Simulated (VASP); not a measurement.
A run of VASP 6.6.1 is set up as follows.

Contents of INCAR:

```
PREC     = Accurate       # precision mode
ENCUT    = 520            # plane-wave cutoff, eV
EDIFF    = 1E-7           # SCF threshold, eV
ISMEAR   = 0              # smearing method
SIGMA    = 0.01           # smearing width, eV
LREAL    = F              # projectors in reciprocal space
LASPH    = T              # aspherical terms in the spheres
NELM     = 80             # most SCF steps
ALGO     = Normal         # electronic algorithm
ISIF     = 2              # what is computed and relaxed
LWAVE    = F              # write WAVECAR
LCHARG   = F              # write CHGCAR
GGA      = PE             # functional
NBANDS   = 35             # bands
```

File KPOINTS:

```
Automatic mesh
0
Gamma
  12 12 2
```

POSCAR

```
Te2Mo
1.0
    3.5421311163      0.0000000000      0.0000000000
   -1.7710655581      3.0675755302      0.0000000000
    0.0000000000      0.0000000000     14.1766718346
Mo Te
2 4
Direct
    0.3333333333      0.6666666667      0.2500000000
    0.6666666667      0.3333333333      0.7500000000
    0.6666666667      0.3333333333      0.3765845066
    0.6666666667      0.3333333333      0.1234154934
    0.3333333333      0.6666666667      0.8765845066
    0.3333333333      0.6666666667      0.6234154934
```

Potentials or basis: VASP PAW PBE potentials, release 64 (Mo_sv, Te).

Command:

```console
$ cat potpaw_PBE.64/Mo_sv/POTCAR potpaw_PBE.64/Te/POTCAR > POTCAR
$ mpirun -np 1 vasp_std > vasp.out
```

(1) Predict the pressure.

(2) What does it give for the largest force?

Answers

(1) 1.9 GPa.

(2) 0.213 eV/Å.

Caveat: this functional lacks dispersion, which binds layers or chains, so the pressure and a relaxed spacing across them are unreliable.

The PBE single point behind this (6 atoms in its input) took 3.7 min of wall time on one MPI rank of Intel Xeon Platinum 8488C (Sapphire Rapids). The host was shared, so the time is rough.
